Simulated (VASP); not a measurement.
Ti:

```xyz
1
Lattice="0.0000 2.0560 2.0560 2.0560 0.0000 2.0560 2.0560 2.0560 0.0000" Properties=species:S:1:pos:R:3 pbc="T T T"
Ti    0.0000    0.0000    0.0000
```

This isn't the form of Ti at room conditions, which is hcp.

Base run:

| Item | Value |
| --- | --- |
| Program | VASP 6.6.1 |
| Functional | PBE |
| Potentials or basis | VASP PAW PBE potentials, release 64 (Ti_sv) |
| Cutoff | 520 eV |
| k mesh | 20 × 20 × 20 |
| Occupations | gaussian, width 0.15 eV |
| Spin | collinear spin |
| Starting moments | [0.125] μB |
| Fixed moment | 0.125 μB |

Its results: pressure -0.1 GPa; site moments Ti +0.08 μB.

**Question.** The run is repeated on the same cell with these changes: fixed moment from 0.125 μB to 1 μB; moments at the start from [0.12] to [1.0]. What comes out?

**Answer.** Pressure 2.6 GPa; site moments Ti +0.68 μB.

Caveats: the total moment is fixed, so each spin has its own Fermi level and the state may be an excited one.

Of two timed runs behind this (PBE single point), the shorter took 56 s of wall time and the longer 81 s, on one MPI rank of AMD EPYC 9R45 (Zen 5) or Intel Xeon 6975P-C (Granite Rapids). Launch command: `mpirun -np 1 vasp_std > vasp.out`. The hosts were shared with other jobs, which can slow a run.
